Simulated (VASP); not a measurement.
# Re (P6/mmm) in VASP: notebook

The runs below take Re through single point, with PBEsol.

All numbers are computed with VASP 6.6.1; they aren't measurements. Logs are shortened: lines on timing, memory, paths and dates and some standing lists are left out, and cuts for length are marked.

## 1. The cell of the first run

It takes space group P6/mmm (No. 191, hexagonal). The conventional cell has a = 3.880 Å, b = 3.880 Å, c = 2.383 Å, α = 90.00°, β = 90.00°, γ = 120.00°. Re (site symmetry 6/mmm) has 14 Re at 2.38 to 2.54 Å within 3.1 Å. Re (site symmetry -6m2) has 11 Re at 2.24 to 2.54 Å within 3.0 Å.

This isn't the form of Re at room conditions, which is hcp.

## 2. Single point, PBEsol

INCAR reads:

```
SYSTEM = Re
PREC = Accurate
ENCUT = 600
EDIFF = 1E-6
ISMEAR = -1
SIGMA = 0.1
LREAL = .FALSE.
LASPH = .TRUE.
NELM = 120
ALGO = Normal
ISIF = 2
LWAVE = .FALSE.
LCHARG = .TRUE.
GGA = PS
LELF = .TRUE.
LVHAR = .TRUE.
NBANDS = 18
GGA_COMPAT = .FALSE.
```

KPOINTS reads:

```
Automatic mesh
0
G
  9 9 13
  0 0 0
```

POSCAR reads:

```
Re
1.0
    3.8803096751      0.0000000000      0.0000000000
   -1.9401548376      3.3604467532      0.0000000000
    0.0000000000      0.0000000000      2.3832518278
Re
3
Direct
    0.0000000000      0.0000000000      0.0000000000
    0.3333333333      0.6666666667      0.5000000000
    0.6666666667      0.3333333333      0.5000000000
```

Potentials or basis: VASP PAW PBE potentials, release 64 (Re).

Command:

```sh
$ cat potpaw_PBE.64/Re/POTCAR > POTCAR
$ mpirun -np 1 vasp_std > vasp.out
```

OUTCAR:

```text
SYSTEM = Re
   PREC = Accurate
   ENCUT = 600
   EDIFF = 1E-6
   ISMEAR = -1
   LREAL = .FALSE.
   LASPH = .TRUE.
   NELM = 120
   ISIF = 2
   GGA = PS

 ion  position               nearest neighbor table
   1  0.000  0.000  0.000-   2 2.54   3 2.54   2 2.54   3 2.54   3 2.54   3 2.54   2 2.54   2 2.54
                             3 2.54   3 2.54   2 2.54   2 2.54
   2  0.333  0.667  0.500-   3 2.24   3 2.24   3 2.24   1 2.54   1 2.54   1 2.54   1 2.54   1 2.54
                             1 2.54   3 3.27   3 3.27   3 3.27   3 3.27   3 3.27   3 3.27
   3  0.667  0.333  0.500-   2 2.24   2 2.24   2 2.24   1 2.54   1 2.54   1 2.54   1 2.54   1 2.54
                             1 2.54   2 3.27   2 3.27   2 3.27   2 3.27   2 3.27   2 3.27

  LATTYP: Found a hexagonal cell.
 ALAT       =     3.8803096751
 C/A-ratio  =     0.6141911413

  Lattice vectors:

 A1 = (   3.8803096751,   0.0000000000,   0.0000000000)
 A2 = (  -1.9401548376,   3.3604467532,   0.0000000000)
 A3 = (   0.0000000000,   0.0000000000,   2.3832518278)

Analysis of symmetry for initial positions (statically):
=====================================================================
 Subroutine PRICEL returns:
 Original cell was already a primitive cell.

 Routine SETGRP: Setting up the symmetry group for a
 hexagonal supercell.

 Subroutine GETGRP returns: Found 24 space group operations
 (whereof 24 operations were pure point group operations)
 out of a pool of 24 trial point group operations.

The static configuration has the point symmetry D_6h.

Analysis of symmetry for dynamics (positions and initial velocities):
=====================================================================
 Subroutine PRICEL returns:
 Original cell was already a primitive cell.

 Routine SETGRP: Setting up the symmetry group for a
 hexagonal supercell.

 Subroutine GETGRP returns: Found 24 space group operations
 (whereof 24 operations were pure point group operations)
 out of a pool of 24 trial point group operations.

The dynamic configuration has the point symmetry D_6h.

 Subroutine INISYM returns: Found 24 space group operations
 (whereof 24 operations are pure point group operations),
 and found     1 'primitive' translations

----------------------------------------------------------------------------------------

                                     Primitive cell

  volume of cell :      31.0766

  direct lattice vectors                    reciprocal lattice vectors
     3.880309675  0.000000000  0.000000000     0.257711390  0.148789740  0.000000000
    -1.940154838  3.360446753  0.000000000     0.000000000  0.297579481  0.000000000
     0.000000000  0.000000000  2.383251828     0.000000000  0.000000000  0.419594769

  length of vectors
     3.880309675  3.880309675  2.383251828     0.297579481  0.297579481  0.419594769

  position of ions in fractional coordinates (direct lattice)
     0.000000000  0.000000000  0.000000000
     0.333333333  0.666666667  0.500000000
     0.666666667  0.333333333  0.500000000

  ion indices of the primitive-cell ions
   primitive index   ion index
                 1           1
                 2           2
                 3           3

----------------------------------------------------------------------------------------

 KPOINTS: Automatic mesh

Automatic generation of k-mesh.
 Grid dimensions read from file:
 generate k-points for:    9    9   13

 Generating k-lattice:

  Cartesian coordinates                     Fractional coordinates (reciprocal lattice)
     0.028634599  0.016532193  0.000000000     0.111111111 -0.000000000  0.000000000
     0.000000000  0.033064387  0.000000000     0.000000000  0.111111111  0.000000000
     0.000000000  0.000000000  0.032276521     0.000000000  0.000000000  0.076923077

  Length of vectors
     0.033064387  0.033064387  0.032276521

  Shift w.r.t. Gamma in fractional coordinates (k-lattice)
     0.000000000  0.000000000  0.000000000

 Subroutine IBZKPT returns following result:
 ===========================================

 Found     84 irreducible k-points:

 Following reciprocal coordinates:
            Coordinates               Weight
  0.000000  0.000000  0.000000      1.000000
  0.111111 -0.000000  0.000000      6.000000
  0.222222  0.000000  0.000000      6.000000
  0.333333  0.000000  0.000000      6.000000
  0.444444  0.000000  0.000000      6.000000
  0.111111  0.111111  0.000000      6.000000
[... 16 lines left out ...]
  0.333333  0.222222  0.076923     24.000000
  0.333333  0.333333  0.076923      4.000000
 [... further k-points ...]
   k-points           NKPTS =     84   k-points in BZ     NKDIM =     84   number of bands    NBANDS=     18
   number of dos      NEDOS =    301   number of ions     NIONS =      3
   total plane-waves  NPLWV =  20480
   dimension x,y,z NGX =    32 NGY =   32 NGZ =   20
   dimension x,y,z NGXF=    64 NGYF=   64 NGZF=   40
   ions per type =               3
   NGX,Y,Z   is equivalent  to a cutoff of  13.71, 13.71, 13.95 a.u.
   NGXF,Y,Z  is equivalent  to a cutoff of  27.42, 27.42, 27.90 a.u.
 SYSTEM =  Re
   PREC   = accura    normal or accurate (medium, high low for compatibility)
   ISTART =      0    job   : 0-new  1-cont  2-samecut
   ICHARG =      2    charge: 1-file 2-atom 10-const
   ISPIN  =      1    spin polarized calculation?
   LNONCOLLINEAR =      F non collinear calculations
   LSORBIT =      F    spin-orbit coupling
   LASPH  =      T    aspherical Exc in radial PAW
   ENCUT  =  600.0 eV  44.10 Ry    6.64 a.u.   7.75  7.75  4.76*2*pi/ulx,y,z
   NELM   =    120;   NELMIN=  2; NELMDL= -5     # of ELM steps
   EDIFF  = 0.1E-05   stopping-criterion for ELM
   LREAL  =      F    real-space projection
   EDIFFG = 0.1E-04   stopping-criterion for IOM
   NSW    =      0    number of steps for IOM
   IBRION =     -1    ionic relax: 0-MD 1-quasi-New 2-CG
   NFREE  =      0    steps in history (QN), initial steepest desc. (CG)
   ISIF   =      2    stress and relaxation
   ISYM   =      2    0-nonsym 1-usesym 2-fastsym
   POTIM  = 0.5000    time-step for ionic-motion
   TEBEG  =    0.0;   TEEND  =   0.0 temperature during run
   PSTRESS=    0.0 pullay stress
   NELECT =      21.0000    total number of electrons
   NUPDOWN=      -1.0000    fix difference up-down
   EMIN   =  10.00;   EMAX   =-10.00  energy-range for DOS
   EFERMI =   0.00;   METHOD = LEGACY
   ISMEAR =    -1;   SIGMA  =   0.10  broadening in eV -4-tet -1-fermi 0-gaus
   EFERMI_NEDOS =   21; number of points for ismear=-14 and -15
   IALGO  =     38    algorithm
   IMIX   =      4    mixing-type and parameters
     AMIX     =   0.40;   BMIX     =  1.00
     AMIX_MAG =   1.60;   BMIX_MAG =  1.00
  volume/ion in A,a.u.               =      10.36        69.91
  Fermi-wavevector in a.u.,A,eV,Ry     =   1.436603  2.714786 28.080093  2.063829
  Thomas-Fermi vector in A             =   2.555773
   LORBIT       =      0    0 simple, 1 ext, 2 COOP (PROOUT), +10 PAW based schemes
   GGA     = PS    functional components
   LHFCALC =     F    Hartree Fock is set to
   AEXX    =    0.0000 exact exchange contribution
   IVDW    =     0    specifies the selected vdW correction
   LEPSILON=     F    determine dielectric tensor
   LRPA    =     F    only Hartree local field effects (RPA)
 non-spin polarized calculation
  energy-cutoff  :      600.00
  volume of cell :       31.08
 maximum number of plane-waves:      1071
 NGX is ok and might be reduce to    32

 number of electron      21.0000000 magnetization

 Free energy of the ion-electron system (eV)
  ---------------------------------------------------
  ext. energy  EPLUGINS =         0.00000000
  ---------------------------------------------------
  free energy    TOTEN  =       -30.80591064 eV

  energy without entropy =      -30.75933357  energy(sigma->0) =      -30.78262211

 E-fermi :  13.0071     XC(G=0): -15.7894

 val. band max:       12.9991816800   @ k =   0.3333   0.1111   0.4615
 cond. band min:      13.0089167615   @ k =   0.3333   0.1111   0.3077
 fundamental gap:      0.0097350815
 Fermi energy:        13.0070667980

 k-point     1 :       0.0000    0.0000    0.0000
  band No.  band energies     occupation
      1       0.5616      2.00000
      2       3.2987      2.00000
      3       7.8975      2.00000
      4       8.9248      2.00000
      5       8.9248      2.00000
      6       8.9302      2.00000
[... 10 lines left out ...]
     17      25.7880      0.00000
     18      27.1086      0.00000

 k-point     2 :       0.1111   -0.0000    0.0000
  band No.  band energies     occupation
      1       0.8811      2.00000
      2       3.4372      2.00000
      3       6.9830      2.00000
      4       7.8159      2.00000
      5       7.9193      2.00000
      6       9.2416      2.00000
[... 10 lines left out ...]
     17      25.7445      0.00000
     18      26.2314      0.00000

 k-point     3 :       0.2222    0.0000    0.0000
  band No.  band energies     occupation
      1       1.7534      2.00000
      2       3.7649      2.00000
      3       5.4086      2.00000
      4       7.0532      2.00000
      5       7.2432      2.00000
      6       8.9799      2.00000
[... 10 lines left out ...]
     17      23.6506      0.00000
     18      24.1408      0.00000

 k-point     4 :       0.3333    0.0000    0.0000
  band No.  band energies     occupation
      1       2.9094      2.00000
      2       3.5143      2.00000
      3       4.9443      2.00000
      4       6.4480      2.00000
      5       6.9154      2.00000
      6       8.3685      2.00000
[... 375 lines left out ...]
      4       5.9027      2.00000
      5       7.5772      2.00000
      6       8.5918      2.00000
[... 10 lines left out ...]
     17      20.0175      0.00000
     18      21.4171      0.00000

 k-point    23 :       0.3333    0.2222    0.0769
  band No.  band energies     occupation
      1       3.0369      2.00000
      2       4.1570      2.00000
      3       4.5170      2.00000
      4       6.6033      2.00000
      5       7.1890      2.00000
      6       8.0812      2.00000
[... 10 lines left out ...]
     17      18.9617      0.00000
     18      19.9287      0.00000

 k-point    24 :       0.3333    0.3333    0.0769
  band No.  band energies     occupation
      1       2.8913      2.00000
      2       4.2663      2.00000
      3       4.2663      2.00000
      4       7.0324      2.00000
      5       7.0324      2.00000
      6       7.7781      2.00000
[... 10 lines left out ...]
     17      18.8701      0.00000
     18      19.2408      0.00000

 [... further k-points ...]

------------------------ aborting loop because EDIFF is reached ----------------------------------------

  FORCE on cell =-STRESS in cart. coord.  units (eV):
  Direction    XX          YY          ZZ          XY          YZ          ZX
  --------------------------------------------------------------------------------------
  -------------------------------------------------------------------------------------
  Total       55.6687421     55.6687421     56.5783140     -0.0000000     -0.0000000      0.0000000
  in kB     2870.0446344   2870.0446345   2916.9383105     -0.0000000     -0.0000000      0.0000000
  external PRESSURE =    2885.6758598 kB  Pullay stress =       0.0000000 kB

 VOLUME and BASIS-vectors are now :
 -----------------------------------------------------------------------------
  energy-cutoff  :      600.00
  volume of cell :       31.08
      direct lattice vectors                 reciprocal lattice vectors
     3.880309675  0.000000000  0.000000000     0.257711390  0.148789740  0.000000000
    -1.940154838  3.360446753  0.000000000     0.000000000  0.297579481  0.000000000
     0.000000000  0.000000000  2.383251828     0.000000000  0.000000000  0.419594769

 POSITION                                       TOTAL-FORCE (eV/Angst)
 -----------------------------------------------------------------------------------
      0.00000      0.00000      0.00000        -0.000000     -0.000000      0.000000
     -0.00000      2.24030      1.19163         0.000000     -0.000000     -0.000000
      1.94015      1.12015      1.19163        -0.000000      0.000000      0.000000
 -----------------------------------------------------------------------------------
    total drift:                               -0.000000      0.000000      0.000000

  FREE ENERGIE OF THE ION-ELECTRON SYSTEM (eV)
  ---------------------------------------------------
  free  energy   TOTEN  =       -30.8059106431 eV

  energy  without entropy=      -30.7593335684  energy(sigma->0) =      -30.78262211
```

Run time: 46 s. Hardware: 1 thread of Intel Xeon 8481C, shared host; peak memory 0.19 GiB.

What came out:

```yaml
Free_energy: -30.8059 eV
Pressure: 288.6 GPa
Band_gap_on_the_k_mesh: zero (an odd number of electrons rules out a gap without spin polarisation)
```

Stress tensor (GPa, compression positive):
```
287.00   0.00   0.00
  0.00 287.00   0.00
  0.00   0.00 291.69
```

Caveat: the cell stands under pressure; the PAW data sets were made with another functional, which shifts forces and pressure a little; spin-orbit coupling is left out, which moves the levels of the heavy elements.

## 3. Single point, PBEsol

INCAR is that of step 2.

KPOINTS is that of step 2.

POSCAR reads:

```
Re
1.0
    3.8818697026      0.0000000000      0.0000000000
   -1.9409348513      3.3617977767      0.0000000000
    0.0000000000      0.0000000000      2.3840519621
Re
3
Direct
    0.0000000000      0.0000000000      0.0000000000
    0.3333333333      0.6666666667      0.5000000000
    0.6666666667      0.3333333333      0.5000000000
```

Potentials or basis: VASP PAW PBE potentials, release 64 (Re).

Command:

```sh
$ cat potpaw_PBE.64/Re/POTCAR > POTCAR
$ mpirun -np 1 vasp_std > vasp.out
```

It took 39 s on 1 thread of Intel Xeon 8481C, shared host; peak memory 0.19 GiB.

Results (log left out):

| Quantity | Value |
| --- | --- |
| Free energy | -30.8695 eV |
| Pressure | 287.0 GPa |
| Band gap on the k mesh | zero (an odd number of electrons rules out a gap without spin polarisation) |

Stress tensor (GPa, compression positive):
```
285.36   0.00   0.00
  0.00 285.36   0.00
  0.00   0.00 290.20
```

Levels at points of the mesh, in eV from the Fermi level:
```tsv
k point	band 6	band 7	band 8	band 9	band 10	band 11	band 12	band 13	band 14	band 15
(0.00, 0.00, 0.00)	-4.07	-4.07	-3.64	-1.83	-1.83	-0.25	-0.25	-0.14	-0.14	7.25
```

Caveat: the cell stands under pressure; the PAW data sets were made with another functional, which shifts forces and pressure a little; spin-orbit coupling is left out, which moves the levels of the heavy elements.
